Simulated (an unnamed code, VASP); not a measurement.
# One calculation of Cu, two programs

Contents of INCAR:

```
PREC = Accurate
ENCUT = 520
EDIFF = 1E-6
ISMEAR = 0
SIGMA = 0.15
LREAL = F
LASPH = T
NELM = 80
ALGO = Normal
ISIF = 2
LWAVE = F
LCHARG = F
GGA = CA
NBANDS = 12
```

Contents of KPOINTS:

```
Automatic mesh
0
Gamma
  24 24 24
```

POSCAR

```
Cu
1.0
   -1.4273957576      1.4273957576      1.3410790181
    1.4273957576     -1.4273957576      1.3410790181
    1.4273957576      1.4273957576     -1.3410790181
Cu
1
Direct
    0.0000000000      0.0000000000      0.0000000000
```

Input for the unnamed code:

```yaml
crystal:
  lattice:
    - [-1.4273957576, 1.4273957576, 1.3410790181]
    - [1.4273957576, -1.4273957576, 1.3410790181]
    - [1.4273957576, 1.4273957576, -1.3410790181]
  atoms:
    - { symbol: Cu, position: [0.0, 0.0, 0.0] }
basis:
  ecutwfc: 520.0
kpoints:
  mp_grid: { grid: [24, 24, 24] }
hamiltonian:
  xc: lda
  pseudopotentials: { kind: paw, paw: { folder: soft_1 } }
scf:
  occupations: { method: gaussian, width: 0.15 }
output:
  forces: true
  stress: true
  eigenvalues: true
```

Alike in both runs: task single point; functional LDA; k mesh 24 × 24 × 24; occupations gaussian, width 0.15 eV; no spin polarisation.

|  | VASP | unnamed code |
| --- | --- | --- |
| version | VASP 6.6.1 | unnamed code |
| potentials or method | VASP PAW LDA potentials, release 64 (Cu), cutoff 520 eV | scalar-relativistic, plane waves, PAW |
| valence electrons in the cell | 11 | 19 |

The unnamed code gave:

```
gap on the k mesh at the Fermi level (eV)                     : none
pressure (GPa)                                                : 0.0
traceless stress, the component that is largest in VASP (GPa) : 0.04
```

**Question.** Which values does VASP return?

**Answer.** gap on the k mesh at the Fermi level (eV): none; pressure (GPa): 0.9; traceless stress, the component that is largest in VASP (GPa): 0.05.

LDA's correlation is that of Perdew and Zunger in VASP and of Perdew and Wang (1992) in the unnamed code. A gap of «none» marks a metal or a gap that the smearing closes. VASP's potentials hold 11 valence electrons a cell and the unnamed code's 19, so a difference there can come from the potentials and not from the codes.

Cost of the runs:

- unnamed code: 4.2 s of wall time on 1 thread of an AMD EPYC 9R45 (Zen 5), started by `dft run input.yaml --threads 1 --pin off --max-ram 2048MiB --backend cpu --events-out ev --progress --plain --runs-dir out`.

Each time is that of a single run on a host shared with other jobs, which can slow it. A run may also have computed things that aren't shown. The unnamed code was a development build.
